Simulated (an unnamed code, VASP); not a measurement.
This is a calculation of V for the unnamed code.

The input input.yaml:

```yaml
crystal:
  lattice:
    - [-0.07564863, 2.04812515, 1.85486184]
    - [1.90212924, 0.02633807, 1.75287514]
    - [1.8823854, 1.92639461, 0.04608192]
  atoms:
    - { symbol: V, position: [0.0, 0.0, 0.0], spin: 2.0 }
hamiltonian:
  xc: pbe
  pseudopotentials: { kind: paw }
magnetization:
  spin_polarized: true
  initial_magnetization: 2.0
  spin_locking: { lock_magnetization: hard }
kpoints:
  mp_grid: { grid: [10, 10, 10] }
scf:
  occupations: { method: fermi_dirac, width: 0.05 }
  lower_state_search: "off"
output:
  forces: true
  stress: true
  eigenvalues: true
```

Potentials or basis: unnamed-code PAW.

Run with:

```bash
$ dft run input.yaml --threads 2 --pin off --max-ram 5632MiB --backend cpu --events-out ev --progress --plain --runs-dir out
```

Question: Set up the same calculation for VASP 6.6.1. Potentials there: VASP PAW PBE potentials, release 64 (V_sv).

Answer: As run (the cutoff follows the program's own potentials):

INCAR

```
ALGO = Normal
EDIFF = 1E-7
ENCUT = 520
GGA = PE
ISIF = 2
ISMEAR = -1
ISPIN = 2
LASPH = True
LCHARG = False
LMAXMIX = 4
LORBIT = 11
LREAL = False
LWAVE = False
MAGMOM = 2
NBANDS = 16
NELM = 150
NUPDOWN = 2.0
PREC = Accurate
SIGMA = 0.05
```

The input KPOINTS:

```
k-points
0
Gamma
  10 10 10
```

The input POSCAR:

```
V
1.0
   -0.0756486300      2.0481251500      1.8548618400
    1.9021292400      0.0263380700      1.7528751400
    1.8823854000      1.9263946100      0.0460819200
V
1
Direct
    0.0000000000      0.0000000000      0.0000000000
```

Potentials or basis: VASP PAW PBE potentials, release 64 (V_sv).

Run with:

```bash
$ cat potpaw_PBE.64/V_sv/POTCAR > POTCAR
$ mpirun -np 1 vasp_std > vasp.out
```

Both were run:

|  | VASP | unnamed code | unnamed code less VASP |
| --- | --- | --- | --- |
| pressure (GPa) | 20.7 | 20.4 | -0.28 |
| traceless stress, the component that is largest in VASP (GPa) | -9.62 | -9.61 | +0.011 |
| net moment per atom (μB) | 2.00 | 2.00 | 0.000 |
| size of the moment on the site where the two differ most (μB) | 1.70 | 1.58 | -0.118 |

Site moments also hang on the region over which each program counts them.

Run times:

|  | unnamed code | VASP |
| --- | --- | --- |
| wall time | 7.3 s | not given |
| run on | 2 threads | 1 core |
| processor | Arm Neoverse V1 | Intel Xeon 8259CL |
| launch command | `dft run input.yaml --threads 2 --pin off --max-ram 5632MiB --backend cpu --events-out ev --progress --plain --runs-dir out` | `mpirun -np 1 vasp_std > vasp.out` |

Each run was timed once on a shared host, so it is rough. A time includes anything else that the run computed. The unnamed code was a development build. These times show the scale of the cost.
